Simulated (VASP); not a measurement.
# Ni (C2/c) in VASP: a series of runs

The runs below take Ni through single point, with PBE.

Everything below comes from runs of VASP 6.6.1. Logs are shortened: lines on timing, memory, paths and dates and some standing lists are left out, and cuts for length are marked.

### Step 1. The cell of the first run

The typed cell holds 2 atoms: a = 4.399 Å, b = 4.399 Å, c = 2.520 Å, α = 97.88°, β = 97.88°, γ = 147.44°.

### Step 2. Single point, PBE (11.45 Å³/atom)

INCAR

```
SYSTEM = Ni
PREC = Accurate
ENCUT = 520
EDIFF = 1E-6
ISMEAR = -1
SIGMA = 0.1
LREAL = .FALSE.
LASPH = .TRUE.
NELM = 100
ALGO = Normal
ISIF = 2
LWAVE = .FALSE.
LCHARG = .FALSE.
GGA = PE
NBANDS = 17
```

KPOINTS

```
Automatic mesh
0
G
  17 17 16
  0 0 0
```

POSCAR

```
Ni
1.0
   -2.9855458864      2.9859014579      1.2331035755
    2.9859014579     -2.9855458864      1.2331035755
    1.5544582756      1.5544582756     -1.2324523456
Ni
2
Direct
    0.0000238181      0.9999761819      0.0000000000
    0.7499761819      0.2500238181      0.5000000000
```

Potentials or basis: VASP PAW PBE potentials, release 64 (Ni).

The run is started by

```
> cat potpaw_PBE.64/Ni/POTCAR > POTCAR
> mpirun -np 1 vasp_std > vasp.out
```

OUTCAR:

```text
SYSTEM = Ni
   PREC = Accurate
   ENCUT = 520
   EDIFF = 1E-6
   ISMEAR = -1
   LREAL = .FALSE.
   LASPH = .TRUE.
   NELM = 100
   ISIF = 2
   GGA = PE

 ion  position               nearest neighbor table
   1  0.000  1.000  0.000-   2 2.46   2 2.46   2 2.46   2 2.46   2 3.01   2 3.01   2 3.02   2 3.02

   2  0.750  0.250  0.500-   1 2.46   1 2.46   1 2.46   1 2.46   1 3.01   1 3.01   1 3.02   1 3.02

  LATTYP: Found a base centered monoclinic cell.
 ALAT       =     2.4662072023
 B/A-ratio  =     3.4242466787
 C/A-ratio  =     1.0219100888
 COS(beta)  =    -0.4888435610

  Lattice vectors:

 A1 = (  -2.9855458864,   2.9859014579,   1.2331035755)
 A2 = (   2.9859014579,  -2.9855458864,   1.2331035755)
 A3 = (   1.5544582756,   1.5544582756,  -1.2324523456)

Analysis of symmetry for initial positions (statically):
=====================================================================
 Subroutine PRICEL returns:
 Original cell was already a primitive cell.

 Routine SETGRP: Setting up the symmetry group for a
 base centered monoclinic supercell.

 Subroutine GETGRP returns: Found  4 space group operations
 (whereof  2 operations were pure point group operations)
 out of a pool of  4 trial point group operations.

The static configuration has the point symmetry C_2 .
 The point group associated with its full space group is C_2h.

Analysis of symmetry for dynamics (positions and initial velocities):
=====================================================================
 Subroutine PRICEL returns:
 Original cell was already a primitive cell.

 Routine SETGRP: Setting up the symmetry group for a
 base centered monoclinic supercell.

 Subroutine GETGRP returns: Found  4 space group operations
 (whereof  2 operations were pure point group operations)
 out of a pool of  4 trial point group operations.

The dynamic configuration has the point symmetry C_2 .
 The point group associated with its full space group is C_2h.

 Subroutine INISYM returns: Found  4 space group operations
 (whereof  2 operations are pure point group operations),
 and found     1 'primitive' translations

----------------------------------------------------------------------------------------

                                     Primitive cell

  volume of cell :      22.8949

  direct lattice vectors                    reciprocal lattice vectors
    -2.985545886  2.985901458  1.233103575     0.076992629  0.244456218  0.405434597
     2.985901458 -2.985545886  1.233103575     0.244456218  0.076992629  0.405434597
     1.554458276  1.554458276 -1.232452346     0.321618701  0.321618701 -0.000092740

  length of vectors
     4.398822136  4.398822136  2.520242021     0.479649788  0.479649788  0.454837538

  position of ions in fractional coordinates (direct lattice)
     0.000023818  0.999976182  1.000000000
     0.749976182  0.250023818  0.500000000

  ion indices of the primitive-cell ions
   primitive index   ion index
                 1           1
                 2           2

----------------------------------------------------------------------------------------

 KPOINTS: Automatic mesh

Automatic generation of k-mesh.
 Grid dimensions read from file:
 generate k-points for:   17   17   16

 Generating k-lattice:

  Cartesian coordinates                     Fractional coordinates (reciprocal lattice)
     0.004528978  0.014379778  0.023849094     0.058823529  0.000000000 -0.000000000
     0.014379778  0.004528978  0.023849094     0.000000000  0.058823529 -0.000000000
     0.020101169  0.020101169 -0.000005796    -0.000000000 -0.000000000  0.062500000

  Length of vectors
     0.028214693  0.028214693  0.028427346

  Shift w.r.t. Gamma in fractional coordinates (k-lattice)
     0.000000000  0.000000000  0.000000000

 Subroutine IBZKPT returns following result:
 ===========================================

 Found   1233 irreducible k-points:

 Following reciprocal coordinates:
            Coordinates               Weight
  0.000000  0.000000  0.000000      1.000000
  0.058824  0.000000  0.000000      4.000000
  0.117647  0.000000  0.000000      4.000000
  0.176471  0.000000  0.000000      4.000000
  0.235294  0.000000  0.000000      4.000000
  0.294118  0.000000  0.000000      4.000000
[... 16 lines left out ...]
 -0.176471  0.058824 -0.000000      4.000000
 -0.117647  0.058824  0.000000      4.000000
 [... further k-points ...]
   k-points           NKPTS =   1233   k-points in BZ     NKDIM =   1233   number of bands    NBANDS=     17
   number of dos      NEDOS =    301   number of ions     NIONS =      2
   total plane-waves  NPLWV =  25920
   dimension x,y,z NGX =    36 NGY =   36 NGZ =   20
   dimension x,y,z NGXF=    72 NGYF=   72 NGZF=   40
   ions per type =               2
   NGX,Y,Z   is equivalent  to a cutoff of  13.61, 13.61, 13.19 a.u.
   NGXF,Y,Z  is equivalent  to a cutoff of  27.21, 27.21, 26.39 a.u.
 SYSTEM =  Ni
   PREC   = accura    normal or accurate (medium, high low for compatibility)
   ISTART =      0    job   : 0-new  1-cont  2-samecut
   ICHARG =      2    charge: 1-file 2-atom 10-const
   ISPIN  =      1    spin polarized calculation?
   LNONCOLLINEAR =      F non collinear calculations
   LSORBIT =      F    spin-orbit coupling
   LASPH  =      T    aspherical Exc in radial PAW
   ENCUT  =  520.0 eV  38.22 Ry    6.18 a.u.   8.18  8.18  4.69*2*pi/ulx,y,z
   NELM   =    100;   NELMIN=  2; NELMDL= -5     # of ELM steps
   EDIFF  = 0.1E-05   stopping-criterion for ELM
   LREAL  =      F    real-space projection
   EDIFFG = 0.1E-04   stopping-criterion for IOM
   NSW    =      0    number of steps for IOM
   IBRION =     -1    ionic relax: 0-MD 1-quasi-New 2-CG
   NFREE  =      0    steps in history (QN), initial steepest desc. (CG)
   ISIF   =      2    stress and relaxation
   ISYM   =      2    0-nonsym 1-usesym 2-fastsym
   POTIM  = 0.5000    time-step for ionic-motion
   TEBEG  =    0.0;   TEEND  =   0.0 temperature during run
   PSTRESS=    0.0 pullay stress
   NELECT =      20.0000    total number of electrons
   NUPDOWN=      -1.0000    fix difference up-down
   EMIN   =  10.00;   EMAX   =-10.00  energy-range for DOS
   EFERMI =   0.00;   METHOD = LEGACY
   ISMEAR =    -1;   SIGMA  =   0.10  broadening in eV -4-tet -1-fermi 0-gaus
   EFERMI_NEDOS =   21; number of points for ismear=-14 and -15
   IALGO  =     38    algorithm
   IMIX   =      4    mixing-type and parameters
     AMIX     =   0.40;   BMIX     =  1.00
     AMIX_MAG =   1.60;   BMIX_MAG =  1.00
  volume/ion in A,a.u.               =      11.45        77.25
  Fermi-wavevector in a.u.,A,eV,Ry     =   1.564968  2.957361 33.322378  2.449126
  Thomas-Fermi vector in A             =   2.667514
   LORBIT       =      0    0 simple, 1 ext, 2 COOP (PROOUT), +10 PAW based schemes
   GGA     = PE    functional components
   LHFCALC =     F    Hartree Fock is set to
   AEXX    =    0.0000 exact exchange contribution
   IVDW    =     0    specifies the selected vdW correction
   LEPSILON=     F    determine dielectric tensor
   LRPA    =     F    only Hartree local field effects (RPA)
 non-spin polarized calculation
  energy-cutoff  :      520.00
  volume of cell :       22.89
 maximum number of plane-waves:       631
 NGX is ok and might be reduce to    36
   NGX = 17   NGY = 17   NGZ =  9

 number of electron      19.9999989 magnetization

 Free energy of the ion-electron system (eV)
  ---------------------------------------------------
  ext. energy  EPLUGINS =         0.00000000
  ---------------------------------------------------
  free energy    TOTEN  =       -10.76024361 eV

  energy without entropy =      -10.58261762  energy(sigma->0) =      -10.67143061

 E-fermi :   8.5177     XC(G=0): -12.9480

 val. band max:        8.5176062961   @ k =  -0.1765   0.4706   0.1875
 cond. band min:       8.5179045234   @ k =  -0.2941   0.2941   0.0000
 fundamental gap:      0.0002982272
 Fermi energy:         8.5176829168

 k-point     1 :       0.0000    0.0000    0.0000
  band No.  band energies     occupation
      1       0.0059      2.00000
      2       4.3399      2.00000
      3       6.3883      2.00000
      4       6.6836      2.00000
      5       7.0576      2.00000
      6       7.0746      2.00000
[... 9 lines left out ...]
     16      33.2771      0.00000
     17      34.3350      0.00000

 k-point     2 :       0.0588    0.0000    0.0000
  band No.  band energies     occupation
      1       0.1340      2.00000
      2       4.4142      2.00000
      3       6.4130      2.00000
      4       6.7125      2.00000
      5       7.0260      2.00000
      6       7.0512      2.00000
[... 9 lines left out ...]
     16      32.1621      0.00000
     17      33.0590      0.00000

 k-point     3 :       0.1176    0.0000    0.0000
  band No.  band energies     occupation
      1       0.5131      2.00000
      2       4.6216      2.00000
      3       6.4420      2.00000
      4       6.7353      2.00000
      5       6.7869      2.00000
      6       6.9266      2.00000
[... 9 lines left out ...]
     16      30.1357      0.00000
     17      32.2820      0.00000

 k-point     4 :       0.1765    0.0000    0.0000
  band No.  band energies     occupation
      1       1.1249      2.00000
      2       4.9071      2.00000
      3       6.1525      2.00000
      4       6.5420      2.00000
      5       6.7234      2.00000
      6       6.8352      2.00000
[... 9 lines left out ...]
     16      28.5021      0.00000
     17      31.1142      0.00000

 k-point     5 :       0.2353    0.0000    0.0000
  band No.  band energies     occupation
      1       1.9305      2.00000
      2       5.1496      2.00000
      3       5.7771      2.00000
      4       6.4272      2.00000
      5       6.5654      2.00000
      6       7.0161      2.00000
[... 9 lines left out ...]
     16      27.3106      0.00000
     17      30.0610      0.00000

 k-point     6 :       0.2941    0.0000    0.0000
  band No.  band energies     occupation
      1       2.8484      2.00000
      2       5.1890      2.00000
      3       5.5323      2.00000
      4       6.3818      2.00000
      5       6.4517      2.00000
      6       7.2360      1.99999
[... 9 lines left out ...]
     16      26.2498      0.00000
     17      29.1200      0.00000

 k-point     7 :       0.3529    0.0000    0.0000
  band No.  band energies     occupation
      1       3.7120      2.00000
      2       5.0686      2.00000
      3       5.3838      2.00000
      4       6.2892      2.00000
      5       6.5979      2.00000
      6       7.2234      2.00000
[... 9 lines left out ...]
     16      25.3750      0.00000
     17      28.3051      0.00000

 k-point     8 :       0.4118    0.0000    0.0000
  band No.  band energies     occupation
      1       4.2930      2.00000
      2       4.9464      2.00000
      3       5.2768      2.00000
      4       6.2249      2.00000
      5       6.9319      2.00000
      6       7.1729      2.00000
[... 9 lines left out ...]
     16      24.7503      0.00000
     17      27.5420      0.00000
[... 203 lines left out ...]
      1       3.8196      2.00000
      2       4.9863      2.00000
      3       5.4310      2.00000
      4       6.2343      2.00000
      5       6.6527      2.00000
      6       7.2120      2.00000
[... 9 lines left out ...]
     16      25.4018      0.00000
     17      28.1886      0.00000

 k-point    20 :      -0.3529    0.0588    0.0000
  band No.  band energies     occupation
      1       2.9849      2.00000
      2       5.0817      2.00000
      3       5.5786      2.00000
      4       6.3398      2.00000
      5       6.4226      2.00000
      6       7.2523      1.99999
[... 9 lines left out ...]
     16      26.2898      0.00000
     17      29.0055      0.00000

 k-point    21 :      -0.2941    0.0588   -0.0000
  band No.  band energies     occupation
      1       2.0656      2.00000
      2       5.0461      2.00000
      3       5.7861      2.00000
      4       6.3640      2.00000
      5       6.5240      2.00000
      6       7.0653      2.00000
[... 9 lines left out ...]
     16      27.3689      0.00000
     17      29.8809      0.00000

 k-point    22 :      -0.2353    0.0588    0.0000
  band No.  band energies     occupation
      1       1.2419      2.00000
      2       4.8205      2.00000
      3       6.1186      2.00000
      4       6.4529      2.00000
      5       6.7012      2.00000
      6       6.8765      2.00000
[... 9 lines left out ...]
     16      28.5994      0.00000
     17      30.8126      0.00000

 k-point    23 :      -0.1765    0.0588   -0.0000
  band No.  band energies     occupation
      1       0.6045      2.00000
      2       4.5525      2.00000
      3       6.3997      2.00000
      4       6.6850      2.00000
      5       6.7548      2.00000
      6       6.9121      2.00000
[... 9 lines left out ...]
     16      30.4172      0.00000
     17      31.5151      0.00000

 k-point    24 :      -0.1176    0.0588    0.0000
  band No.  band energies     occupation
      1       0.1962      2.00000
      2       4.3663      2.00000
      3       6.3904      2.00000
      4       6.7109      2.00000
      5       7.0213      2.00000
      6       7.0705      2.00000
[... 9 lines left out ...]
     16      31.8141      0.00000
     17      32.7165      0.00000

 [... further k-points ...]

------------------------ aborting loop because EDIFF is reached ----------------------------------------

  FORCE on cell =-STRESS in cart. coord.  units (eV):
  Direction    XX          YY          ZZ          XY          YZ          ZX
  --------------------------------------------------------------------------------------
  -------------------------------------------------------------------------------------
  Total       -0.9873758     -0.9873758     -0.9392669     -0.0006525     -0.0027159     -0.0027159
  in kB      -69.0963613    -69.0963613    -65.7297134     -0.0456614     -0.1900562     -0.1900577
  external PRESSURE =     -67.9741453 kB  Pullay stress =       0.0000000 kB

 VOLUME and BASIS-vectors are now :
 -----------------------------------------------------------------------------
  energy-cutoff  :      520.00
  volume of cell :       22.89
      direct lattice vectors                 reciprocal lattice vectors
    -2.985545886  2.985901458  1.233103575     0.076992629  0.244456218  0.405434597
     2.985901458 -2.985545886  1.233103575     0.244456218  0.076992629  0.405434597
     1.554458276  1.554458276 -1.232452346     0.321618701  0.321618701 -0.000092740

 POSITION                                       TOTAL-FORCE (eV/Angst)
 -----------------------------------------------------------------------------------
      2.98576     -2.98540      1.23310         0.001259     -0.001259     -0.000000
     -0.71531      2.27013      0.61688        -0.001259      0.001259      0.000000
 -----------------------------------------------------------------------------------
    total drift:                                0.000000      0.000000     -0.000000

  FREE ENERGIE OF THE ION-ELECTRON SYSTEM (eV)
  ---------------------------------------------------
  free  energy   TOTEN  =       -10.7602436092 eV

  energy  without entropy=      -10.5826176151  energy(sigma->0) =      -10.67143061
```

Run time: 6.6 min. Hardware: 1 thread of AMD EPYC 9R14 (Zen 4), shared host; peak memory 0.47 GiB.

What came out:

| Quantity | Value |
| --- | --- |
| Free energy | -10.7602 eV |
| Pressure | -6.8 GPa |
| Band gap on the k mesh | zero (bands 10 and 11 overlap by 0.68 eV) |

Caveat: the cell stands under tension; the run has no spin polarisation.

(Continued in part 2 of 2.)
